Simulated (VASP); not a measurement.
# Si2B2C (P6_3/mmc) in VASP: relaxation of cell and atoms with PBE

Aim: the relaxation of cell and atoms of Si2B2C with PBE.

All numbers are computed with VASP 6.6.1; they aren't measurements. Logs are shortened: lines on timing, memory, paths and dates and some standing lists are left out, and cuts for length are marked.

### 1 The cell of the first run

Symmetry: P6_3/mmc, No. 194, hexagonal system. Conventional cell: a = 2.955 Å, b = 2.955 Å, c = 11.590 Å, α = 90.00°, β = 90.00°, γ = 120.00°. Si (site symmetry 3m) has 4 B at 1.98 to 2.23 Å and 3 C at 2.08 Å and 1 Si at 2.38 Å within 2.6 Å. B (site symmetry 3m) has 3 B at 1.79 Å and 4 Si at 1.98 to 2.23 Å within 2.4 Å. C (site symmetry -6m2) has 6 Si at 2.08 Å within 2.8 Å.

The cell was generated, and may not be a known phase.

### 2 Relaxation of cell and atoms, PBE

File INCAR:

```
PREC = Accurate ; ENCUT = 600
EDIFF = 1E-7 ; ISMEAR = 0
SIGMA = 0.1 ; LREAL = F
LASPH = T ; NELM = 60
ALGO = Normal ; ISIF = 3
LWAVE = F ; LCHARG = F
GGA = PE ; IBRION = 2
NSW = 100 ; EDIFFG = -0.01
```

File KPOINTS:

```
Automatic mesh
0
Gamma
  12 12 4
```

File POSCAR:

```
Si2B2C
1.0
    2.9551308613      0.0000000000      0.0000000000
   -1.4775654306      2.5592183974      0.0000000000
    0.0000000000      0.0000000000     11.5895562389
Si B C
4 4 2
Direct
    0.6666666667      0.3333333333      0.6474873809
    0.6666666667      0.3333333333      0.8525126191
    0.3333333333      0.6666666667      0.3525126191
    0.3333333333      0.6666666667      0.1474873809
    0.6666666667      0.3333333333      0.4765533618
    0.6666666667      0.3333333333      0.0234466382
    0.3333333333      0.6666666667      0.9765533618
    0.3333333333      0.6666666667      0.5234466382
    0.0000000000      0.0000000000      0.7500000000
    0.0000000000      0.0000000000      0.2500000000
```

Potentials or basis: VASP PAW PBE potentials, release 64 (Si, B, C).

On the command line:

```sh
$ cat potpaw_PBE.64/Si/POTCAR potpaw_PBE.64/B/POTCAR potpaw_PBE.64/C/POTCAR > POTCAR
$ mpirun -np 1 vasp_std > vasp.out
```

OUTCAR:

```text
PREC = Accurate
   ENCUT = 600
   EDIFF = 1E-7
   ISMEAR = 0
   LREAL = F
   LASPH = T
   NELM = 60
   ISIF = 3
   GGA = PE
   IBRION = 2
   NSW = 100
   EDIFFG = -0.01

 ion  position               nearest neighbor table
   1  0.667  0.333  0.647-   5 1.98   9 2.08   9 2.08   9 2.08   8 2.23   8 2.23   8 2.23   2 2.38

   2  0.667  0.333  0.853-   6 1.98   9 2.08   9 2.08   9 2.08   7 2.23   7 2.23   7 2.23   1 2.38

   3  0.333  0.667  0.353-   8 1.98  10 2.08  10 2.08  10 2.08   5 2.23   5 2.23   5 2.23   4 2.38

   4  0.333  0.667  0.147-   7 1.98  10 2.08  10 2.08  10 2.08   6 2.23   6 2.23   6 2.23   3 2.38

   5  0.667  0.333  0.477-   8 1.79   8 1.79   8 1.79   1 1.98   3 2.23   3 2.23   3 2.23
   6  0.667  0.333  0.023-   7 1.79   7 1.79   7 1.79   2 1.98   4 2.23   4 2.23   4 2.23
   7  0.333  0.667  0.977-   6 1.79   6 1.79   6 1.79   4 1.98   2 2.23   2 2.23   2 2.23
   8  0.333  0.667  0.523-   5 1.79   5 1.79   5 1.79   3 1.98   1 2.23   1 2.23   1 2.23
   9  0.000  0.000  0.750-   1 2.08   2 2.08   1 2.08   2 2.08   1 2.08   2 2.08
  10  0.000  0.000  0.250-   3 2.08   4 2.08   3 2.08   4 2.08   3 2.08   4 2.08

  LATTYP: Found a hexagonal cell.
 ALAT       =     2.9551308613
 C/A-ratio  =     3.9218419701

  Lattice vectors:

 A1 = (   2.9551308613,   0.0000000000,   0.0000000000)
 A2 = (  -1.4775654306,   2.5592183974,   0.0000000000)
 A3 = (   0.0000000000,   0.0000000000,  11.5895562389)

Analysis of symmetry for initial positions (statically):
=====================================================================
 Subroutine PRICEL returns:
 Original cell was already a primitive cell.

 Routine SETGRP: Setting up the symmetry group for a
 hexagonal supercell.

 Subroutine GETGRP returns: Found 24 space group operations
 (whereof 12 operations were pure point group operations)
 out of a pool of 24 trial point group operations.

The static configuration has the point symmetry D_3d.
 The point group associated with its full space group is D_6h.

Analysis of symmetry for dynamics (positions and initial velocities):
=====================================================================
 Subroutine PRICEL returns:
 Original cell was already a primitive cell.

 Routine SETGRP: Setting up the symmetry group for a
 hexagonal supercell.

 Subroutine GETGRP returns: Found 24 space group operations
 (whereof 12 operations were pure point group operations)
 out of a pool of 24 trial point group operations.

The dynamic configuration has the point symmetry D_3d.
 The point group associated with its full space group is D_6h.

 Subroutine INISYM returns: Found 24 space group operations
 (whereof 12 operations are pure point group operations),
 and found     1 'primitive' translations

----------------------------------------------------------------------------------------

                                     Primitive cell

  volume of cell :      87.6498

  direct lattice vectors                    reciprocal lattice vectors
     2.955130861  0.000000000  0.000000000     0.338394490  0.195372150  0.000000000
    -1.477565431  2.559218397  0.000000000     0.000000000  0.390744300  0.000000000
     0.000000000  0.000000000 11.589556239     0.000000000  0.000000000  0.086284581

  length of vectors
     2.955130861  2.955130861 11.589556239     0.390744300  0.390744300  0.086284581

  position of ions in fractional coordinates (direct lattice)
     0.666666667  0.333333333  0.647487381
     0.666666667  0.333333333  0.852512619
     0.333333333  0.666666667  0.352512619
     0.333333333  0.666666667  0.147487381
     0.666666667  0.333333333  0.476553362
     0.666666667  0.333333333  0.023446638
     0.333333333  0.666666667  0.976553362
     0.333333333  0.666666667  0.523446638
     0.000000000  0.000000000  0.750000000
     0.000000000  0.000000000  0.250000000

  ion indices of the primitive-cell ions
   primitive index   ion index
                 1           1
                 2           2
                 3           3
                 4           4
                 5           5
                 6           6
                 7           7
                 8           8
                 9           9
                10          10

----------------------------------------------------------------------------------------

 KPOINTS: Automatic mesh

Automatic generation of k-mesh.
 Grid dimensions read from file:
 generate k-points for:   12   12    4

 Generating k-lattice:

  Cartesian coordinates                     Fractional coordinates (reciprocal lattice)
     0.028199541  0.016281012  0.000000000     0.083333333  0.000000000  0.000000000
     0.000000000  0.032562025  0.000000000     0.000000000  0.083333333  0.000000000
     0.000000000  0.000000000  0.021571145     0.000000000  0.000000000  0.250000000

  Length of vectors
     0.032562025  0.032562025  0.021571145

  Shift w.r.t. Gamma in fractional coordinates (k-lattice)
     0.000000000  0.000000000  0.000000000

 Subroutine IBZKPT returns following result:
 ===========================================

 Found     57 irreducible k-points:

 Following reciprocal coordinates:
            Coordinates               Weight
  0.000000  0.000000  0.000000      1.000000
  0.083333 -0.000000  0.000000      6.000000
  0.166667 -0.000000  0.000000      6.000000
  0.250000 -0.000000  0.000000      6.000000
  0.333333 -0.000000  0.000000      6.000000
  0.416667 -0.000000  0.000000      6.000000
[... 16 lines left out ...]
  0.250000 -0.000000  0.250000     12.000000
  0.333333 -0.000000  0.250000     12.000000
 [... further k-points ...]
   k-points           NKPTS =     57   k-points in BZ     NKDIM =     57   number of bands    NBANDS=     24
   number of dos      NEDOS =    301   number of ions     NIONS =     10
   total plane-waves  NPLWV =  55296
   dimension x,y,z NGX =    24 NGY =   24 NGZ =   96
   dimension x,y,z NGXF=    48 NGYF=   48 NGZF=  192
   ions per type =               4   4   2
   NGX,Y,Z   is equivalent  to a cutoff of  13.50, 13.50, 13.77 a.u.
   NGXF,Y,Z  is equivalent  to a cutoff of  27.00, 27.00, 27.54 a.u.
 SYSTEM =  unknown system
   PREC   = accura    normal or accurate (medium, high low for compatibility)
   ISTART =      0    job   : 0-new  1-cont  2-samecut
   ICHARG =      2    charge: 1-file 2-atom 10-const
   ISPIN  =      1    spin polarized calculation?
   LNONCOLLINEAR =      F non collinear calculations
   LSORBIT =      F    spin-orbit coupling
   LASPH  =      T    aspherical Exc in radial PAW
   ENCUT  =  600.0 eV  44.10 Ry    6.64 a.u.   5.90  5.90 23.15*2*pi/ulx,y,z
   NELM   =     60;   NELMIN=  2; NELMDL= -5     # of ELM steps
   EDIFF  = 0.1E-06   stopping-criterion for ELM
   LREAL  =      F    real-space projection
   EDIFFG = -.1E-01   stopping-criterion for IOM
   NSW    =    100    number of steps for IOM
   IBRION =      2    ionic relax: 0-MD 1-quasi-New 2-CG
   NFREE  =      1    steps in history (QN), initial steepest desc. (CG)
   ISIF   =      3    stress and relaxation
   ISYM   =      2    0-nonsym 1-usesym 2-fastsym
   POTIM  = 0.5000    time-step for ionic-motion
   TEBEG  =    0.0;   TEEND  =   0.0 temperature during run
   PSTRESS=    0.0 pullay stress
   NELECT =      36.0000    total number of electrons
   NUPDOWN=      -1.0000    fix difference up-down
   EMIN   =  10.00;   EMAX   =-10.00  energy-range for DOS
   EFERMI =   0.00;   METHOD = LEGACY
   ISMEAR =     0;   SIGMA  =   0.10  broadening in eV -4-tet -1-fermi 0-gaus
   EFERMI_NEDOS =   21; number of points for ismear=-14 and -15
   IALGO  =     38    algorithm
   IMIX   =      4    mixing-type and parameters
     AMIX     =   0.40;   BMIX     =  1.00
     AMIX_MAG =   1.60;   BMIX_MAG =  1.00
  volume/ion in A,a.u.               =       8.76        59.15
  Fermi-wavevector in a.u.,A,eV,Ry     =   1.216911  2.299628 20.148482  1.480872
  Thomas-Fermi vector in A             =   2.352249
   LORBIT       =      0    0 simple, 1 ext, 2 COOP (PROOUT), +10 PAW based schemes
   GGA     = PE    functional components
   LHFCALC =     F    Hartree Fock is set to
   AEXX    =    0.0000 exact exchange contribution
   IVDW    =     0    specifies the selected vdW correction
   LEPSILON=     F    determine dielectric tensor
   LRPA    =     F    only Hartree local field effects (RPA)
 conjugate gradient relaxation of ions
 non-spin polarized calculation
 Gauss-broadening in eV      SIGMA  =   0.10
  energy-cutoff  :      600.00
  volume of cell :       87.65
 maximum number of plane-waves:      2953
 NGX is ok and might be reduce to    24

--------------------------------------- Ionic step        1  -------------------------------------------

 number of electron      36.0000000 magnetization

 Free energy of the ion-electron system (eV)
  ---------------------------------------------------
  ext. energy  EPLUGINS =         0.00000000
  ---------------------------------------------------
  free energy    TOTEN  =       -62.26115155 eV

  energy without entropy =      -62.25724111  energy(sigma->0) =      -62.25919633

------------------------ aborting loop because EDIFF is reached ----------------------------------------

  FORCE on cell =-STRESS in cart. coord.  units (eV):
  Direction    XX          YY          ZZ          XY          YZ          ZX
  --------------------------------------------------------------------------------------
  -------------------------------------------------------------------------------------
  Total       -0.7151390     -0.7151390      0.5850778     -0.0000000      0.0000000      0.0000000
  in kB      -13.0722452    -13.0722452     10.6948164     -0.0000000      0.0000000      0.0000000
  external PRESSURE =      -5.1498913 kB  Pullay stress =       0.0000000 kB
[... 205 lines left out ...]
  energy  without entropy=      -62.2606362710  energy(sigma->0) =      -62.26262036

--------------------------------------- Ionic step        6  -------------------------------------------

 number of electron      36.0000001 magnetization

 Free energy of the ion-electron system (eV)
  ---------------------------------------------------
  ext. energy  EPLUGINS =         0.00000000
  ---------------------------------------------------
  free energy    TOTEN  =       -62.26465503 eV

  energy without entropy =      -62.26064437  energy(sigma->0) =      -62.26264970

 E-fermi :  10.8403     XC(G=0): -12.0866

 val. band max:       10.8052555761   @ k =   0.2500   0.2500   0.0000
 cond. band min:      10.8840883313   @ k =   0.5000  -0.0000   0.0000
 fundamental gap:      0.0788327552
 Fermi energy:        10.8402793831

 k-point     1 :       0.0000    0.0000    0.0000
  band No.  band energies     occupation
      1      -6.8065      2.00000
      2      -6.3830      2.00000
      3      -4.9139      2.00000
      4      -3.1435      2.00000
      5      -2.0089      2.00000
      6       1.5760      2.00000
[... 637 lines left out ...]
     23      14.2281      0.00000
     24      14.5001      0.00000

 [... further k-points ...]

------------------------ aborting loop because EDIFF is reached ----------------------------------------

  FORCE on cell =-STRESS in cart. coord.  units (eV):
  Direction    XX          YY          ZZ          XY          YZ          ZX
  --------------------------------------------------------------------------------------
  -------------------------------------------------------------------------------------
  Total        0.0001987      0.0001987      0.0028839      0.0000000      0.0000000      0.0000000
  in kB        0.0036490      0.0036490      0.0529507      0.0000000      0.0000000      0.0000000
  external PRESSURE =       0.0200829 kB  Pullay stress =       0.0000000 kB
[... 25 lines left out ...]
  FREE ENERGIE OF THE ION-ELECTRON SYSTEM (eV)
  ---------------------------------------------------
  free  energy   TOTEN  =       -62.2646550295 eV

  energy  without entropy=      -62.2606443656  energy(sigma->0) =      -62.26264970

 reached required accuracy - stopping structural energy minimisation
```

Wall time 6.3 min (1 thread of Intel Xeon Platinum 8488C (Sapphire Rapids), shared host); peak memory 0.31 GiB.

Results:

```yaml
Free_energy: -62.2647 eV
Relaxed_volume: 8.73 Å³/atom
Relaxed_cell: a = 2.948 Å, b = 2.948 Å, c = 11.596 Å, α = 90.00°, β = 90.00°, γ = 120.00°
Space_group_after_relaxing_to_0.1_Å: P6_3/mmc (No. 194)
Energy_gained_by_relaxing: 0.4 meV/atom
Ionic_steps: 6
Pressure_after_relaxing: 0.0 GPa
Band_gap_on_the_k_mesh: zero (bands 18 and 19 overlap by 3.89 eV)
```

Step by step:
```tsv
step	energy change (eV)	largest force (eV/Å)	pressure (GPa)	volume (Å³)
1	0.0000	0.1200	-0.51	87.65
2	-0.0021	0.0255	-0.22	87.29
3	-0.0031	0.0269	-0.33	87.42
4	-0.0034	0.0147	0.24	87.17
5	-0.0035	0.0174	0.11	87.23
6	-0.0035	0.0014	0.00	87.26
```

Final structure:
```
CELL_PARAMETERS angstrom
2.94780 0.00000 0.00000
-1.47390 2.55287 0.00000
0.00000 0.00000 11.59576
ATOMIC_POSITIONS crystal
Si 0.66667 0.33333 0.64737
Si 0.66667 0.33333 0.85263
Si 0.33333 0.66667 0.35263
Si 0.33333 0.66667 0.14737
B 0.66667 0.33333 0.47603
B 0.66667 0.33333 0.02397
B 0.33333 0.66667 0.97603
B 0.33333 0.66667 0.52397
C 0.00000 0.00000 0.75000
C 0.00000 0.00000 0.25000
```

The gap in the log of VASP goes by the Fermi energy; the results here count the filled bands.